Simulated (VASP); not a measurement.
# Pt (Fm-3m) in VASP: notebook

Pt is run at these levels: LDA; tasks: single point.

Program: VASP 6.6.1. These are calculated values, not measurements. Logs are shortened: lines on timing, memory, paths and dates and some standing lists are left out, and cuts for length are marked.

## (1) The cell of the first run

It takes space group Fm-3m (No. 225, cubic). Conventional cell: a = 3.746 Å, b = 3.746 Å, c = 3.746 Å, α = 90.00°, β = 90.00°, γ = 90.00°. Within 3.5 Å of Pt (site symmetry m-3m) lie 12 Pt at 2.65 Å.

## (2) Single point, LDA (13.15 Å³/atom)

INCAR reads:

```
SYSTEM = Pt
ALGO = Normal
EDIFF = 1E-6
ENCUT = 500
GGA = CA
GGA_COMPAT = .FALSE.
ISIF = 2
ISMEAR = -1
LASPH = .TRUE.
LCHARG = .FALSE.
LREAL = .FALSE.
LWAVE = .FALSE.
NBANDS = 11
NELM = 120
PREC = Accurate
SIGMA = 0.08
```

KPOINTS reads:

```
k-points
0
G
  18 18 18
  0 0 0
```

POSCAR reads:

```
Pt
1.0
    0.0000000000      1.8732251056      1.8732251056
    1.8732251056      0.0000000000      1.8732251056
    1.8732251056      1.8732251056      0.0000000000
Pt
1
Direct
    0.0000000000      0.0000000000      0.0000000000
```

Potentials or basis: VASP PAW LDA potentials, release 64 (Pt).

The run is started by

```bash
$ cat potpaw_LDA.64/Pt/POTCAR > POTCAR
$ mpirun -np 1 vasp_std > vasp.out
```

OUTCAR:

```text
SYSTEM = Pt
   EDIFF = 1E-6
   ENCUT = 500
   GGA = CA
   ISIF = 2
   ISMEAR = -1
   LASPH = .TRUE.
   LREAL = .FALSE.
   NELM = 120
   PREC = Accurate

 ion  position               nearest neighbor table
   1  0.000  0.000  0.000-

  LATTYP: Found a face centered cubic cell.
 ALAT       =     3.7464502112

  Lattice vectors:

 A1 = (   0.0000000000,   1.8732251056,   1.8732251056)
 A2 = (   1.8732251056,   0.0000000000,   1.8732251056)
 A3 = (   1.8732251056,   1.8732251056,   0.0000000000)

Analysis of symmetry for initial positions (statically):
=====================================================================
 Subroutine PRICEL returns:
 Original cell was already a primitive cell.

 Routine SETGRP: Setting up the symmetry group for a
 face centered cubic supercell.

 Subroutine GETGRP returns: Found 48 space group operations
 (whereof 48 operations were pure point group operations)
 out of a pool of 48 trial point group operations.

The static configuration has the point symmetry O_h .

Analysis of symmetry for dynamics (positions and initial velocities):
=====================================================================
 Subroutine PRICEL returns:
 Original cell was already a primitive cell.

 Routine SETGRP: Setting up the symmetry group for a
 face centered cubic supercell.

 Subroutine GETGRP returns: Found 48 space group operations
 (whereof 48 operations were pure point group operations)
 out of a pool of 48 trial point group operations.

The dynamic configuration has the point symmetry O_h .

 Subroutine INISYM returns: Found 48 space group operations
 (whereof 48 operations are pure point group operations),
 and found     1 'primitive' translations

----------------------------------------------------------------------------------------

                                     Primitive cell

  volume of cell :      13.1462

  direct lattice vectors                    reciprocal lattice vectors
     0.000000000  1.873225106  1.873225106    -0.266919335  0.266919335  0.266919335
     1.873225106  0.000000000  1.873225106     0.266919335 -0.266919335  0.266919335
     1.873225106  1.873225106  0.000000000     0.266919335  0.266919335 -0.266919335

  length of vectors
     2.649140350  2.649140350  2.649140350     0.462317850  0.462317850  0.462317850

  position of ions in fractional coordinates (direct lattice)
     0.000000000  0.000000000  0.000000000

  ion indices of the primitive-cell ions
   primitive index   ion index
                 1           1

----------------------------------------------------------------------------------------

 KPOINTS: k-points

Automatic generation of k-mesh.
 Grid dimensions read from file:
 generate k-points for:   18   18   18

 Generating k-lattice:

  Cartesian coordinates                     Fractional coordinates (reciprocal lattice)
    -0.014828852  0.014828852  0.014828852     0.055555556  0.000000000  0.000000000
     0.014828852 -0.014828852  0.014828852     0.000000000  0.055555556  0.000000000
     0.014828852  0.014828852 -0.014828852     0.000000000  0.000000000  0.055555556

  Length of vectors
     0.025684325  0.025684325  0.025684325

  Shift w.r.t. Gamma in fractional coordinates (k-lattice)
     0.000000000  0.000000000  0.000000000

 Subroutine IBZKPT returns following result:
 ===========================================

 Found    195 irreducible k-points:

 Following reciprocal coordinates:
            Coordinates               Weight
  0.000000  0.000000  0.000000      1.000000
  0.055556  0.000000  0.000000      8.000000
  0.111111  0.000000  0.000000      8.000000
  0.166667  0.000000  0.000000      8.000000
  0.222222  0.000000  0.000000      8.000000
  0.277778  0.000000  0.000000      8.000000
[... 16 lines left out ...]
 -0.277778  0.055556  0.000000     24.000000
 -0.222222  0.055556  0.000000     24.000000
 [... further k-points ...]
   k-points           NKPTS =    195   k-points in BZ     NKDIM =    195   number of bands    NBANDS=     11
   number of dos      NEDOS =    301   number of ions     NIONS =      1
   total plane-waves  NPLWV =   8000
   dimension x,y,z NGX =    20 NGY =   20 NGZ =   20
   dimension x,y,z NGXF=    40 NGYF=   40 NGZF=   40
   ions per type =               1
   NGX,Y,Z   is equivalent  to a cutoff of  12.55, 12.55, 12.55 a.u.
   NGXF,Y,Z  is equivalent  to a cutoff of  25.10, 25.10, 25.10 a.u.
 SYSTEM =  Pt
   PREC   = accura    normal or accurate (medium, high low for compatibility)
   ISTART =      0    job   : 0-new  1-cont  2-samecut
   ICHARG =      2    charge: 1-file 2-atom 10-const
   ISPIN  =      1    spin polarized calculation?
   LNONCOLLINEAR =      F non collinear calculations
   LSORBIT =      F    spin-orbit coupling
   LASPH  =      T    aspherical Exc in radial PAW
   ENCUT  =  500.0 eV  36.75 Ry    6.06 a.u.   4.83  4.83  4.83*2*pi/ulx,y,z
   NELM   =    120;   NELMIN=  2; NELMDL= -5     # of ELM steps
   EDIFF  = 0.1E-05   stopping-criterion for ELM
   LREAL  =      F    real-space projection
   EDIFFG = 0.1E-04   stopping-criterion for IOM
   NSW    =      0    number of steps for IOM
   IBRION =     -1    ionic relax: 0-MD 1-quasi-New 2-CG
   NFREE  =      0    steps in history (QN), initial steepest desc. (CG)
   ISIF   =      2    stress and relaxation
   ISYM   =      2    0-nonsym 1-usesym 2-fastsym
   POTIM  = 0.5000    time-step for ionic-motion
   TEBEG  =    0.0;   TEEND  =   0.0 temperature during run
   PSTRESS=    0.0 pullay stress
   NELECT =      10.0000    total number of electrons
   NUPDOWN=      -1.0000    fix difference up-down
   EMIN   =  10.00;   EMAX   =-10.00  energy-range for DOS
   EFERMI =   0.00;   METHOD = LEGACY
   ISMEAR =    -1;   SIGMA  =   0.08  broadening in eV -4-tet -1-fermi 0-gaus
   EFERMI_NEDOS =   21; number of points for ismear=-14 and -15
   IALGO  =     38    algorithm
   IMIX   =      4    mixing-type and parameters
     AMIX     =   0.40;   BMIX     =  1.00
     AMIX_MAG =   1.60;   BMIX_MAG =  1.00
  volume/ion in A,a.u.               =      13.15        88.71
  Fermi-wavevector in a.u.,A,eV,Ry     =   1.494428  2.824059 30.386077  2.233314
  Thomas-Fermi vector in A             =   2.606702
   LORBIT       =      0    0 simple, 1 ext, 2 COOP (PROOUT), +10 PAW based schemes
   GGA     = CA    functional components
   LHFCALC =     F    Hartree Fock is set to
   AEXX    =    0.0000 exact exchange contribution
   IVDW    =     0    specifies the selected vdW correction
   LEPSILON=     F    determine dielectric tensor
   LRPA    =     F    only Hartree local field effects (RPA)
 non-spin polarized calculation
  energy-cutoff  :      500.00
  volume of cell :       13.15
 maximum number of plane-waves:       347
   NGX =  9   NGY =  9   NGZ =  9

 number of electron      10.0000001 magnetization

 Free energy of the ion-electron system (eV)
  ---------------------------------------------------
  ext. energy  EPLUGINS =         0.00000000
  ---------------------------------------------------
  free energy    TOTEN  =        -7.29248466 eV

  energy without entropy =       -7.26107828  energy(sigma->0) =       -7.27678147

 E-fermi :  14.0455     XC(G=0): -14.4952

 val. band max:       14.0437578192   @ k =  -0.3333   0.3889   0.1111
 cond. band min:      14.0785643411   @ k =  -0.4444   0.2778   0.0556
 fundamental gap:      0.0348065219
 Fermi energy:        14.0454671606

 k-point     1 :       0.0000    0.0000    0.0000
  band No.  band energies     occupation
      1       2.1497      2.00000
      2       9.2679      2.00000
      3       9.2679      2.00000
      4       9.2679      2.00000
      5      12.0059      2.00000
      6      12.0059      2.00000
      7      28.1189      0.00000
      8      33.8446      0.00000
      9      33.8446      0.00000
     10      33.8446      0.00000
     11      39.8256      0.00000

 k-point     2 :       0.0556    0.0000    0.0000
  band No.  band energies     occupation
      1       2.2932      2.00000
      2       9.1951      2.00000
      3       9.3290      2.00000
      4       9.3290      2.00000
      5      11.9667      2.00000
      6      11.9667      2.00000
      7      28.3654      0.00000
      8      33.1713      0.00000
      9      34.0846      0.00000
     10      34.0846      0.00000
     11      40.6492      0.00000

 k-point     3 :       0.1111    0.0000    0.0000
  band No.  band energies     occupation
      1       2.7085      2.00000
      2       9.0100      2.00000
      3       9.4890      2.00000
      4       9.4890      2.00000
      5      11.8813      2.00000
      6      11.8813      2.00000
      7      29.0441      0.00000
      8      31.7750      0.00000
      9      34.7860      0.00000
     10      34.7860      0.00000
     11      42.0942      0.00000

 k-point     4 :       0.1667    0.0000    0.0000
  band No.  band energies     occupation
      1       3.3416      2.00000
      2       8.8089      2.00000
      3       9.6698      2.00000
      4       9.6698      2.00000
      5      11.8488      2.00000
      6      11.8488      2.00000
      7      29.8161      0.00000
      8      30.3869      0.00000
      9      35.8948      0.00000
     10      35.8948      0.00000
     11      40.9366      0.00000
[... 239 lines left out ...]
 k-point    22 :      -0.3333    0.0556    0.0000
  band No.  band energies     occupation
      1       5.2046      2.00000
      2       9.3795      2.00000
      3       9.5188      2.00000
      4      10.0672      2.00000
      5      12.8316      2.00000
      6      13.7772      1.93243
      7      24.7351      0.00000
      8      29.2833      0.00000
      9      34.9481      0.00000
     10      36.9732      0.00000
     11      39.9937      0.00000

 k-point    23 :      -0.2778    0.0556    0.0000
  band No.  band energies     occupation
      1       4.9702      2.00000
      2       9.0959      2.00000
      3       9.6090      2.00000
      4       9.7003      2.00000
      5      12.2020      2.00000
      6      13.1429      1.99997
      7      26.5982      0.00000
      8      30.3314      0.00000
      9      36.1430      0.00000
     10      38.0922      0.00000
     11      39.1195      0.00000

 k-point    24 :      -0.2222    0.0556    0.0000
  band No.  band energies     occupation
      1       4.4281      2.00000
      2       8.6656      2.00000
      3       9.7478      2.00000
      4       9.8299      2.00000
      5      11.7142      2.00000
      6      12.5884      2.00000
      7      28.2401      0.00000
      8      30.9475      0.00000
      9      36.3916      0.00000
     10      37.6672      0.00000
     11      38.8014      0.00000

 [... further k-points ...]
[... 5 lines left out ...]
  --------------------------------------------------------------------------------------
  -------------------------------------------------------------------------------------
  Total        4.0920764      4.0920764      4.0920764      0.0000000      0.0000000     -0.0000000
  in kB      498.7172756    498.7172756    498.7172756      0.0000000      0.0000000     -0.0000000
  external PRESSURE =     498.7172756 kB  Pullay stress =       0.0000000 kB

 VOLUME and BASIS-vectors are now :
 -----------------------------------------------------------------------------
  energy-cutoff  :      500.00
  volume of cell :       13.15
      direct lattice vectors                 reciprocal lattice vectors
     0.000000000  1.873225106  1.873225106    -0.266919335  0.266919335  0.266919335
     1.873225106  0.000000000  1.873225106     0.266919335 -0.266919335  0.266919335
     1.873225106  1.873225106  0.000000000     0.266919335  0.266919335 -0.266919335

 POSITION                                       TOTAL-FORCE (eV/Angst)
 -----------------------------------------------------------------------------------
      0.00000      0.00000      0.00000        -0.000000      0.000000     -0.000000
 -----------------------------------------------------------------------------------
    total drift:                                0.000000      0.000000      0.000000

  FREE ENERGIE OF THE ION-ELECTRON SYSTEM (eV)
  ---------------------------------------------------
  free  energy   TOTEN  =        -7.2924846581 eV

  energy  without entropy=       -7.2610782764  energy(sigma->0) =       -7.27678147
```

Run time: 14 s. Hardware: 1 thread of Intel Xeon 8481C, shared host; peak memory 0.14 GiB.

What came out:

- Free energy: -7.2925 eV
- Pressure: 49.9 GPa
- Band gap on the k mesh: zero (bands 5 and 6 overlap by 2.85 eV)

Caveat: the cell stands under pressure; spin-orbit coupling is left out, which moves the levels of the heavy elements.

## (3) Single point, LDA

INCAR reads:

```
SYSTEM = Pt
ALGO = Normal
EDIFF = 1E-6
ENCUT = 500
GGA_COMPAT = .False.
ISIF = 2
ISMEAR = -1
LASPH = .True.
LCHARG = .False.
LREAL = .False.
LWAVE = .False.
NBANDS = 11
NELM = 120
PREC = Accurate
SIGMA = 0.08
```

KPOINTS reads:

```
k-points
0
Gamma
  18 18 18
  0 0 0
```

POSCAR reads:

```
Pt
1.0
    0.0000000000      1.8737643300      1.8737643300
    1.8737643300      0.0000000000      1.8737643300
    1.8737643300      1.8737643300      0.0000000000
Pt
1
Direct
    0.0000000000      0.0000000000      0.0000000000
```

Potentials or basis: VASP PAW LDA potentials, release 64 (Pt).

The run is started by

```bash
$ cat potpaw_LDA.64/Pt/POTCAR > POTCAR
$ mpirun -np 1 vasp_std > vasp.out
```

It took 19 s on 1 thread of Intel Xeon (Emerald Rapids), shared host; peak memory 0.14 GiB.

It converged, with:

```
Free energy            : -7.2960 eV
Pressure               : 49.4 GPa
Band gap on the k mesh : zero (bands 5 and 6 overlap by 2.84 eV)
```

Levels at points of the mesh, in eV from the Fermi level:
| k point | band 1 | band 2 | band 3 | band 4 | band 5 | band 6 | band 7 | band 8 | band 9 | band 10 |
| --- | --- | --- | --- | --- | --- | --- | --- | --- | --- | --- |
| (0.00, 0.00, 0.00) | -11.88 | -4.77 | -4.77 | -4.77 | -2.04 | -2.04 | 14.08 | 19.80 | 19.80 | 19.80 |
| (0.50, 0.00, 0.00) | -8.94 | -4.86 | -4.86 | -1.05 | 0.07 | 0.07 | 6.98 | 13.70 | 19.75 | 19.75 |
| (0.50, 0.50, 0.00) | -8.78 | -8.26 | 0.05 | 0.64 | 0.64 | 1.51 | 10.49 | 11.74 | 11.74 | 21.92 |

Caveat: the cell stands under pressure; spin-orbit coupling is left out, which moves the levels of the heavy elements.

The gap in the log of VASP goes by the Fermi energy; the results here count the filled bands.